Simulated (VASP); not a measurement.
Here is a VASP 6.6.1 calculation.

File POSCAR:

```
SiC
1.0
    0.0000000000      2.1037000000      2.1037000000
    2.1037000000      0.0000000000      2.1037000000
    2.1037000000      2.1037000000      0.0000000000
Si C
1 1
Direct
    0.0000000000      0.0000000000      0.0000000000
    0.2720000000      0.2500000000      0.2360000000
```

File INCAR.step1:

```
SYSTEM = SiC
PREC = Accurate
ENCUT = 520
EDIFF = 1E-5
ISMEAR = 0
SIGMA = 0.01
LREAL = .FALSE.
LASPH = .TRUE.
NELM = 120
ALGO = Normal
ISIF = 2
LWAVE = .TRUE.
LCHARG = .FALSE.
GGA = PE
NBANDS = 11
GGA_COMPAT = .FALSE.
```

INCAR.step2

```
SYSTEM = SiC
PREC = Accurate
ENCUT = 520
EDIFF = 1E-6
ISMEAR = 0
SIGMA = 0.01
LREAL = .FALSE.
LASPH = .TRUE.
NELM = 120
ALGO = Normal
ISIF = 2
LWAVE = .FALSE.
LCHARG = .FALSE.
GGA = PE
LHFCALC = .TRUE.
AEXX = 1.0
ALDAC = 0.0
AGGAC = 0.0
PRECFOCK = Normal
ISTART = 1
NBANDS = 11
GGA_COMPAT = .FALSE.
```

KPOINTS

```
regular mesh
0
G
  3 3 3
  0 0 0
```

Potentials or basis: VASP PAW PBE potentials, release 64 (Si, C).

Launch:

```console
$ cat potpaw_PBE.64/Si/POTCAR potpaw_PBE.64/C/POTCAR > POTCAR
$ cp INCAR.step1 INCAR
$ mpirun -np 1 vasp_std > vasp.out
$ cp INCAR.step2 INCAR
$ mpirun -np 1 vasp_std > vasp.out
```

Task: Estimate the pressure.

Result: 32.9 GPa.

Task: Predict the band gap on the k mesh.

Result: 10.89 eV, indirect (least direct gap 14.67 eV).

Task: Predict the largest force.

Result: 1.731 eV/Å.

Stress tensor (GPa, compression positive):
```
32.96 -4.98 -2.31
-4.98 33.14  3.37
-2.31  3.37 32.56
```

Caveat: the k points lie up to 0.86 Å⁻¹ apart; the PAW data sets were made with another functional, which shifts forces and pressure a little. A k mesh can miss the band edges.

Time and hardware: the HF single point behind this (2 atoms in its input) took 2 min of wall time on one MPI rank of Intel Xeon 8259CL. The host was shared with other jobs, which can slow a run.
